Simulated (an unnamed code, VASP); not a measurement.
## K2Nb2O: VASP beside the unnamed code

```
K Nb O
1.0
     4.29799    0.00000    0.00000
    -2.14900    3.72217    0.00000
     0.00000    0.00000   10.18245
K Nb O
2 2 1
Direct
  0.00000 0.00000 0.72400
  0.00000 0.00000 0.27600
  0.33333 0.66667 0.00000
  0.66667 0.33333 0.00000
  0.00000 0.00000 0.00000
```

Alike in both runs: task relaxation of cell and atoms; functional PBE; k mesh 12 × 12 × 4; occupations gaussian, width 0.1 eV; no spin polarisation.

|  | VASP | unnamed code |
| --- | --- | --- |
| version | VASP 6.6.1 | unnamed code |
| potentials or method | VASP PAW PBE potentials, release 64 (K_sv, Nb_sv, O) | scalar-relativistic, plane waves, PAW |
| plane-wave cutoff (eV) | 600 | 420 |
| valence electrons in the cell | 50 | 50 |

VASP gave:

```
gap on the k mesh at the Fermi level, each at its own relaxed structure (eV)  : none
relaxed volume (Å³/atom)                                                      : 32.73
relaxed length of the cell vector where the two differ most in proportion (Å) : 10.166
```

What did the unnamed code give for the same quantities?

gap on the k mesh at the Fermi level, each at its own relaxed structure (eV): none; relaxed volume (Å³/atom): 32.92; relaxed length of the cell vector where the two differ most in proportion (Å): 10.212.

A gap of «none» marks a metal or a gap that the smearing closes.

Run times:

|  | VASP | unnamed code |
| --- | --- | --- |
| wall time | not given | 68 s |
| run on | 1 core | 1 thread |
| processor | Intel Xeon 6975P-C (Granite Rapids) | Arm Neoverse V2 |
| launch command | `mpirun -np 1 vasp_std > vasp.out` | `dft run input.yaml --threads 1 --pin off --max-ram 2560MiB --backend cpu --events-out ev --progress --plain --runs-dir out` |

Each time is that of a single run on a shared host, so it is rough. The unnamed code's time covers its whole relaxation, of 4 steps. The unnamed code was a development build.
